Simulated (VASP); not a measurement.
# AlGaN2 (Cm) in VASP: a series of runs

AlGaN2 is run at these levels: LDA; tasks: single point.

All numbers are computed with VASP 6.6.1; they aren't measurements. Logs are shortened: lines on timing, memory, paths and dates and some standing lists are left out, and cuts for length are marked.

### Step 1. The cell of the first run

It takes space group Cm (No. 8, monoclinic). Conventional cell: a = 11.444 Å, b = 3.123 Å, c = 5.398 Å, α = 90.00°, β = 118.07°, γ = 90.00°. Within 2.5 Å of Al (site symmetry m) lie 4 N at 1.87 to 1.89 Å. Al (site symmetry m) has 4 N at 1.88 to 1.90 Å within 2.5 Å. Ga (site symmetry m) has 4 N at 1.92 to 1.94 Å within 2.5 Å. Within 2.6 Å of Ga (site symmetry m) lie 4 N at 1.93 Å. Within 2.5 Å of N (site symmetry m) lie 2 Al at 1.88 to 1.89 Å and 2 Ga at 1.93 Å. N (site symmetry m) has 2 Al at 1.88 Å and 2 Ga at 1.93 to 1.94 Å within 2.5 Å. Within 2.5 Å of N (site symmetry m) lie 3 Al at 1.89 to 1.90 Å and 1 Ga at 1.93 Å. N (site symmetry m) has 1 Al at 1.87 Å and 3 Ga at 1.92 to 1.93 Å within 2.5 Å.

### Step 2. Single point, LDA

Contents of INCAR:

```
SYSTEM = AlGaN2
PREC = Accurate
ENCUT = 600
EDIFF = 1E-6
ISMEAR = 0
SIGMA = 0.1
LREAL = .FALSE.
LASPH = .TRUE.
NELM = 120
ALGO = Normal
ISIF = 2
LWAVE = .FALSE.
LCHARG = .FALSE.
NBANDS = 36
GGA_COMPAT = .FALSE.
```

Contents of KPOINTS:

```
regular mesh
0
G
  6 6 6
  0 0 0
```

Contents of POSCAR:

```
AlGaN2
1.0
   -3.1234181003      0.0000000000      0.0000000000
    0.0000000000      5.3975923575      0.0032074770
    1.5617090502     -2.7017842178     -5.0505211811
Al Ga N
2 2 4
Direct
    0.0018282917      0.3339534573      0.0036565835
    0.7496588036      0.4157298642      0.4993176071
    0.4990757109      0.8323478214     -0.0018485781
    0.2511941426      0.9193271420      0.5023882852
    0.8146894175      0.1545209935      0.6293788350
    0.3073435561      0.6344041337      0.6146871123
    0.5620036118      0.2338817294      0.1240072237
    0.0602064657      0.7218348585      0.1204129313
```

Potentials or basis: VASP PAW LDA potentials, release 64 (Al, Ga_d, N).

The run is started by

```bash
$ cat potpaw_LDA.64/Al/POTCAR potpaw_LDA.64/Ga_d/POTCAR potpaw_LDA.64/N/POTCAR > POTCAR
$ mpirun -np 1 vasp_std > vasp.out
```

OUTCAR:

```text
SYSTEM = AlGaN2
   PREC = Accurate
   ENCUT = 600
   EDIFF = 1E-6
   ISMEAR = 0
   LREAL = .FALSE.
   LASPH = .TRUE.
   NELM = 120
   ISIF = 2

 ion  position               nearest neighbor table
   1  0.002  0.334  0.004-   8 1.87   7 1.89   7 1.89   5 1.89   2 3.08   2 3.08   4 3.10   4 3.10
                             4 3.10   3 3.11   3 3.11   2 3.12   3 3.12   3 3.12
   2  0.750  0.416  0.499-   6 1.88   6 1.88   5 1.88   7 1.90   1 3.08   1 3.08   3 3.10   3 3.10
                             3 3.10   4 3.11   4 3.11   1 3.12   4 3.13   4 3.13
   3  0.499  0.832  0.998-   8 1.92   8 1.92   7 1.93   6 1.94   2 3.10   2 3.10   2 3.10   1 3.11
                             1 3.11   1 3.12   1 3.12
   4  0.251  0.919  0.502-   5 1.93   5 1.93   6 1.93   8 1.93   1 3.10   1 3.10   1 3.10   2 3.11
                             2 3.11   2 3.13   2 3.13
   5  0.815  0.155  0.629-   2 1.88   1 1.89   4 1.93   4 1.93
   6  0.307  0.634  0.615-   2 1.88   2 1.88   4 1.93   3 1.94
   7  0.562  0.234  0.124-   1 1.89   1 1.89   2 1.90   3 1.93
   8  0.060  0.722  0.120-   1 1.87   3 1.92   3 1.92   4 1.93

  LATTYP: Found a base centered monoclinic cell.
 ALAT       =    11.4442574514
 B/A-ratio  =     0.2729244875
 C/A-ratio  =     0.4716420732
 COS(beta)  =    -0.4705955540

  Lattice vectors:

 A1 = (  -1.5617090502,  -2.6958081397,   5.0473137041)
 A2 = (   1.5617090501,  -2.6958081397,   5.0473137041)
 A3 = (   0.0000000000,   5.3975923575,   0.0032074770)

Analysis of symmetry for initial positions (statically):
=====================================================================
 Subroutine PRICEL returns:
 Original cell was already a primitive cell.

 Routine SETGRP: Setting up the symmetry group for a
 base centered monoclinic supercell.

 Subroutine GETGRP returns: Found  2 space group operations
 (whereof  2 operations were pure point group operations)
 out of a pool of  4 trial point group operations.

The static configuration has the point symmetry C_1h.

Analysis of symmetry for dynamics (positions and initial velocities):
=====================================================================
 Subroutine PRICEL returns:
 Original cell was already a primitive cell.

 Routine SETGRP: Setting up the symmetry group for a
 base centered monoclinic supercell.

 Subroutine GETGRP returns: Found  2 space group operations
 (whereof  2 operations were pure point group operations)
 out of a pool of  4 trial point group operations.

The dynamic configuration has the point symmetry C_1h.

 Subroutine INISYM returns: Found  2 space group operations
 (whereof  2 operations are pure point group operations),
 and found     1 'primitive' translations

----------------------------------------------------------------------------------------

                                     Primitive cell

  volume of cell :      85.1194

  direct lattice vectors                    reciprocal lattice vectors
    -3.123418100  0.000000000  0.000000000    -0.320162069  0.000058848 -0.099031165
     0.000000000  5.397592357  0.003207477     0.000000000  0.185326702 -0.099140810
     1.561709050 -2.701784218 -5.050521181     0.000000000  0.000117697 -0.198062330

  length of vectors
     3.123418100  5.397593311  5.936862582     0.335128222  0.210178226  0.198062365

  position of ions in fractional coordinates (direct lattice)
     0.001828292  0.333953457  0.003656584
     0.749658804  0.415729864  0.499317607
     0.499075711  0.832347821  0.998151422
     0.251194143  0.919327142  0.502388285
     0.814689417  0.154520994  0.629378835
     0.307343556  0.634404134  0.614687112
     0.562003612  0.233881729  0.124007224
     0.060206466  0.721834859  0.120412931

  ion indices of the primitive-cell ions
   primitive index   ion index
                 1           1
                 2           2
                 3           3
                 4           4
                 5           5
                 6           6
                 7           7
                 8           8

----------------------------------------------------------------------------------------

 KPOINTS: regular mesh

Automatic generation of k-mesh.
 Grid dimensions read from file:
 generate k-points for:    6    6    6

 Generating k-lattice:

  Cartesian coordinates                     Fractional coordinates (reciprocal lattice)
    -0.053360345  0.000009808 -0.016505194     0.166666667  0.000000000 -0.000000000
     0.000000000  0.030887784 -0.016523468     0.000000000  0.166666667  0.000000000
     0.000000000  0.000019616 -0.033010388     0.000000000  0.000000000  0.166666667

  Length of vectors
     0.055854704  0.035029704  0.033010394

  Shift w.r.t. Gamma in fractional coordinates (k-lattice)
     0.000000000  0.000000000  0.000000000

 Subroutine IBZKPT returns following result:
 ===========================================

 Found     68 irreducible k-points:

 Following reciprocal coordinates:
            Coordinates               Weight
  0.000000  0.000000  0.000000      1.000000
  0.166667  0.000000  0.000000      4.000000
  0.333333  0.000000  0.000000      4.000000
  0.500000  0.000000  0.000000      2.000000
  0.000000  0.166667 -0.000000      2.000000
  0.166667  0.166667  0.000000      4.000000
[... 16 lines left out ...]
  0.333333  0.000000  0.166667      4.000000
  0.500000  0.000000  0.166667      4.000000
 [... further k-points ...]
   k-points           NKPTS =     68   k-points in BZ     NKDIM =     68   number of bands    NBANDS=     36
   number of dos      NEDOS =    301   number of ions     NIONS =      8
   total plane-waves  NPLWV =  64512
   dimension x,y,z NGX =    28 NGY =   48 NGZ =   48
   dimension x,y,z NGXF=    56 NGYF=   96 NGZF=   96
   ions per type =               2   2   4
   NGX,Y,Z   is equivalent  to a cutoff of  14.90, 14.78, 13.44 a.u.
   NGXF,Y,Z  is equivalent  to a cutoff of  29.81, 29.57, 26.88 a.u.
 SYSTEM =  AlGaN2
   PREC   = accura    normal or accurate (medium, high low for compatibility)
   ISTART =      0    job   : 0-new  1-cont  2-samecut
   ICHARG =      2    charge: 1-file 2-atom 10-const
   ISPIN  =      1    spin polarized calculation?
   LNONCOLLINEAR =      F non collinear calculations
   LSORBIT =      F    spin-orbit coupling
   LASPH  =      T    aspherical Exc in radial PAW
   ENCUT  =  600.0 eV  44.10 Ry    6.64 a.u.   6.24 10.78 11.86*2*pi/ulx,y,z
   NELM   =    120;   NELMIN=  2; NELMDL= -5     # of ELM steps
   EDIFF  = 0.1E-05   stopping-criterion for ELM
   LREAL  =      F    real-space projection
   EDIFFG = 0.1E-04   stopping-criterion for IOM
   NSW    =      0    number of steps for IOM
   IBRION =     -1    ionic relax: 0-MD 1-quasi-New 2-CG
   NFREE  =      0    steps in history (QN), initial steepest desc. (CG)
   ISIF   =      2    stress and relaxation
   ISYM   =      2    0-nonsym 1-usesym 2-fastsym
   POTIM  = 0.5000    time-step for ionic-motion
   TEBEG  =    0.0;   TEEND  =   0.0 temperature during run
   PSTRESS=    0.0 pullay stress
   NELECT =      52.0000    total number of electrons
   NUPDOWN=      -1.0000    fix difference up-down
   EMIN   =  10.00;   EMAX   =-10.00  energy-range for DOS
   EFERMI =   0.00;   METHOD = LEGACY
   ISMEAR =     0;   SIGMA  =   0.10  broadening in eV -4-tet -1-fermi 0-gaus
   EFERMI_NEDOS =   21; number of points for ismear=-14 and -15
   IALGO  =     38    algorithm
   IMIX   =      4    mixing-type and parameters
     AMIX     =   0.40;   BMIX     =  1.00
     AMIX_MAG =   1.60;   BMIX_MAG =  1.00
  volume/ion in A,a.u.               =      10.64        71.80
  Fermi-wavevector in a.u.,A,eV,Ry     =   1.389099  2.625016 26.253745  1.929596
  Thomas-Fermi vector in A             =   2.513162
   LORBIT       =      0    0 simple, 1 ext, 2 COOP (PROOUT), +10 PAW based schemes
   GGA     = CA    functional components
   LHFCALC =     F    Hartree Fock is set to
   AEXX    =    0.0000 exact exchange contribution
   IVDW    =     0    specifies the selected vdW correction
   LEPSILON=     F    determine dielectric tensor
   LRPA    =     F    only Hartree local field effects (RPA)
 non-spin polarized calculation
 Gauss-broadening in eV      SIGMA  =   0.10
  energy-cutoff  :      600.00
  volume of cell :       85.12
 maximum number of plane-waves:      2866
 NGX is ok and might be reduce to    28
   NGX = 13   NGY = 21   NGZ = 23

 number of electron      52.0000001 magnetization

 Free energy of the ion-electron system (eV)
  ---------------------------------------------------
  ext. energy  EPLUGINS =         0.00000000
  ---------------------------------------------------
  free energy    TOTEN  =       -60.70945031 eV

  energy without entropy =      -60.70945031  energy(sigma->0) =      -60.70945031

 E-fermi :   6.2142     XC(G=0): -11.8362

 val. band max:        5.7547701853   @ k =   0.0000   0.0000   0.0000
 cond. band min:       8.9229314691   @ k =   0.0000   0.0000   0.0000
 fundamental gap:      3.1681612838
 Fermi energy:         6.2141637393

 k-point     1 :       0.0000    0.0000    0.0000
  band No.  band energies     occupation
      1      -9.9178      2.00000
      2      -8.8064      2.00000
      3      -8.5012      2.00000
      4      -8.2536      2.00000
      5      -7.4759      2.00000
      6      -7.4323      2.00000
[... 28 lines left out ...]
     35      16.2809      0.00000
     36      16.6233      0.00000

 k-point     2 :       0.1667    0.0000    0.0000
  band No.  band energies     occupation
      1      -9.6583      2.00000
      2      -8.7661      2.00000
      3      -8.4808      2.00000
      4      -8.2141      2.00000
      5      -7.4435      2.00000
      6      -7.4090      2.00000
[... 28 lines left out ...]
     35      15.7024      0.00000
     36      16.1506      0.00000

 k-point     3 :       0.3333    0.0000    0.0000
  band No.  band energies     occupation
      1      -9.0915      2.00000
      2      -8.6780      2.00000
      3      -8.4558      2.00000
      4      -8.1476      2.00000
      5      -7.4004      2.00000
      6      -7.3774      2.00000
[... 28 lines left out ...]
     35      15.6988      0.00000
     36      16.2330      0.00000

 k-point     4 :       0.5000    0.0000    0.0000
  band No.  band energies     occupation
      1      -8.8555      2.00000
      2      -8.5665      2.00000
      3      -8.4561      2.00000
      4      -8.1070      2.00000
      5      -7.3971      2.00000
      6      -7.3700      2.00000
[... 28 lines left out ...]
     35      15.3608      0.00000
     36      15.5047      0.00000

 k-point     5 :       0.0000    0.1667   -0.0000
  band No.  band energies     occupation
      1      -9.8128      2.00000
      2      -8.8080      2.00000
      3      -8.5400      2.00000
      4      -8.2624      2.00000
      5      -7.4754      2.00000
      6      -7.4322      2.00000
[... 655 lines left out ...]
 k-point    22 :       0.1667    0.0000    0.1667
  band No.  band energies     occupation
      1      -9.4878      2.00000
      2      -8.8139      2.00000
      3      -8.5268      2.00000
      4      -8.2407      2.00000
      5      -7.4341      2.00000
      6      -7.4027      2.00000
[... 28 lines left out ...]
     35      15.8612      0.00000
     36      16.4322      0.00000

 k-point    23 :       0.3333    0.0000    0.1667
  band No.  band energies     occupation
      1      -8.9669      2.00000
      2      -8.6869      2.00000
      3      -8.4807      2.00000
      4      -8.1716      2.00000
      5      -7.3968      2.00000
      6      -7.3831      2.00000
[... 28 lines left out ...]
     35      15.5982      0.00000
     36      16.0913      0.00000

 k-point    24 :       0.5000    0.0000    0.1667
  band No.  band energies     occupation
      1      -8.8598      2.00000
      2      -8.5597      2.00000
      3      -8.4571      2.00000
      4      -8.1076      2.00000
      5      -7.3970      2.00000
      6      -7.3650      2.00000
[... 28 lines left out ...]
     35      15.4197      0.00000
     36      15.8835      0.00000

 [... further k-points ...]

------------------------ aborting loop because EDIFF is reached ----------------------------------------

  FORCE on cell =-STRESS in cart. coord.  units (eV):
  Direction    XX          YY          ZZ          XY          YZ          ZX
  --------------------------------------------------------------------------------------
  -------------------------------------------------------------------------------------
  Total        0.3137743      0.3550361      0.4272163      0.0000000     -0.0284477     -0.0000000
  in kB        5.9060846      6.6827428      8.0413708      0.0000000     -0.5354636     -0.0000000
  external PRESSURE =       6.8767327 kB  Pullay stress =       0.0000000 kB

 VOLUME and BASIS-vectors are now :
 -----------------------------------------------------------------------------
  energy-cutoff  :      600.00
  volume of cell :       85.12
      direct lattice vectors                 reciprocal lattice vectors
    -3.123418100  0.000000000  0.000000000    -0.320162069  0.000058848 -0.099031165
     0.000000000  5.397592357  0.003207477     0.000000000  0.185326702 -0.099140810
     1.561709050 -2.701784218 -5.050521181     0.000000000  0.000117697 -0.198062330

 POSITION                                       TOTAL-FORCE (eV/Angst)
 -----------------------------------------------------------------------------------
      0.00000      1.79267     -0.01740        -0.000000      0.013062      0.008606
     -1.56171      0.89489     -2.52048        -0.000000      0.002079      0.000834
      0.00000      1.79588     -5.03852        -0.000000      0.011110      0.036255
      0.00000      3.60481     -2.53437        -0.000000     -0.006369      0.025966
     -1.56171     -0.86640     -3.17820         0.000000      0.026858     -0.040632
      0.00000      1.76350     -3.10246        -0.000000     -0.030749      0.001408
     -1.56171      0.92736     -0.62555         0.000000      0.018822     -0.020356
     -0.00000      3.57084     -0.60583         0.000000     -0.034812     -0.012081
 -----------------------------------------------------------------------------------
    total drift:                                0.000001     -0.000189      0.000521

  FREE ENERGIE OF THE ION-ELECTRON SYSTEM (eV)
  ---------------------------------------------------
  free  energy   TOTEN  =       -60.7094503078 eV

  energy  without entropy=      -60.7094503078  energy(sigma->0) =      -60.70945031
```

It took 6.4 min on 1 thread of Oxide Virtual Turin-like, shared host; peak memory 0.31 GiB.

What came out:

- Free energy: -60.7095 eV
- Pressure: 0.7 GPa
- Largest force: 0.049 eV/Å
- Band gap on the k mesh: 3.17 eV

Forces on the atoms (eV/Å):
```
Al   0.000  0.013  0.009
Al   0.000  0.002  0.001
Ga   0.000  0.011  0.036
Ga   0.000 -0.006  0.026
N    0.000  0.027 -0.041
N    0.000 -0.031  0.001
N    0.000  0.019 -0.020
N    0.000 -0.035 -0.012
```

Levels at points of the mesh, in eV from the valence-band top:
```
           k point  band 24  band 25  band 26  band 27  band 28  band 29
(0.00, 0.00, 0.00)    -0.15    -0.08     0.00     3.17     4.67     4.97
(0.50, 0.00, 0.00)    -2.37    -1.32    -1.12     5.92     6.01     6.66
(0.00, 0.50, 0.00)    -0.97    -0.52    -0.45     5.15     5.39     6.73
(0.50, 0.50, 0.00)    -1.67    -1.65    -0.87     4.73     4.78     5.32
(0.00, 0.00, 0.50)    -0.55    -0.55    -0.40     5.04     5.25     5.70
(0.00, 0.50, 0.50)    -0.77    -0.69    -0.57     5.07     5.42     6.63
```

(Part 1 of 2 ends here.)
